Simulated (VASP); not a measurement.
The system is LiTaBr4.

```
Li Ta Br
1.0
     4.23840    0.00000    0.00000
    -2.11920    3.67057    0.00000
     0.00000    0.00000    8.78294
Li Ta Br
1 1 4
Cartesian
  0.0000 0.0000 4.3915
  0.0000 0.0000 0.0000
  0.0000 2.4470 6.4703
  0.0000 2.4470 2.3126
  2.1192 1.2235 6.4703
  2.1192 1.2235 2.3126
```

The cell was built from a structure type or drawn by symmetry, and may not be a known phase.

| Quantity | Value |
| --- | --- |
| Program | VASP 6.6.1 |
| Task | relaxation of cell and atoms |
| Functional | PBE |
| Potentials or basis | VASP PAW PBE potentials, release 64 (Li_sv, Ta_pv, Br) |
| Cutoff | 600 eV |
| k mesh | 6 × 6 × 2 |
| Occupations | gaussian, width 0.1 eV |
| Spin | no spin polarisation |

At the start: pressure 18.6 GPa; volume 22.77 Å³/atom.

Where does the relaxation end?

Over 18 steps the energy falls by 1236.1 meV/atom and the volume is 24.64 Å³/atom (+8.2 %); space group P6/mmm (No. 191, to 0.1 Å) before and after.

Step by step:
| step | energy change (eV) | largest force (eV/Å) | pressure (GPa) | volume (Å³) |
| --- | --- | --- | --- | --- |
| 1 | 0.0000 | 0.1498 | 18.55 | 136.64 |
| 2 | -4.6414 | 0.8378 | -2.70 | 192.45 |
| 3 | -4.6656 | 0.8461 | -3.13 | 195.84 |
| 4 | -4.6635 | 0.8513 | -3.83 | 202.69 |
| 5 | -4.6719 | 0.8491 | -3.37 | 197.97 |
| 6 | -5.7414 | 1.0878 | -4.43 | 184.62 |
| 7 | -5.6863 | 0.7101 | 2.98 | 139.68 |
| 8 | -6.4980 | 0.7810 | -3.40 | 158.90 |
| 9 | -6.5168 | 1.0133 | -4.24 | 164.69 |
| 10 | -7.0248 | 0.1525 | 2.06 | 137.57 |
| 11 | -7.0458 | 0.3575 | 0.64 | 141.38 |
| 12 | -7.3342 | 0.4059 | 1.19 | 140.94 |
| 13 | -7.3363 | 0.4145 | 1.26 | 140.89 |
| 14 | -7.3358 | 0.4316 | 1.41 | 140.80 |
| 15 | -7.3369 | 0.4221 | 1.33 | 140.85 |
| 16 | -7.3996 | 0.2144 | 0.06 | 146.01 |
| 17 | -7.4080 | 0.1145 | -0.50 | 148.75 |
| 18 | -7.4165 | 0.0202 | 0.01 | 147.81 |

Final structure:
```
Li Ta Br
1.0
     5.00893    0.00000    0.00000
    -2.50446    4.33786    0.00000
     0.00000    0.00000    6.80277
Li Ta Br
1 1 4
Direct
  0.00000 0.00000 0.50000
  0.00000 0.00000 0.00000
  0.33333 0.66667 0.77405
  0.33333 0.66667 0.22595
  0.66667 0.33333 0.77405
  0.66667 0.33333 0.22595
```

Caveat: the cutoff is under 1.25 times the usual one of these potentials, so pressure, stress and relaxed cells hold a basis-set (Pulay) error; a cell axis changed by over 15 % at a fixed basis, so the end point is rough.

Timing: the PBE cell relaxation behind this (6 atoms in its input) took 20 min of wall time on one MPI rank of Intel Xeon Platinum 8259CL (Skylake/Cascade Lake). The command was `mpirun -np 1 vasp_std > vasp.out`. The host was shared with other jobs.
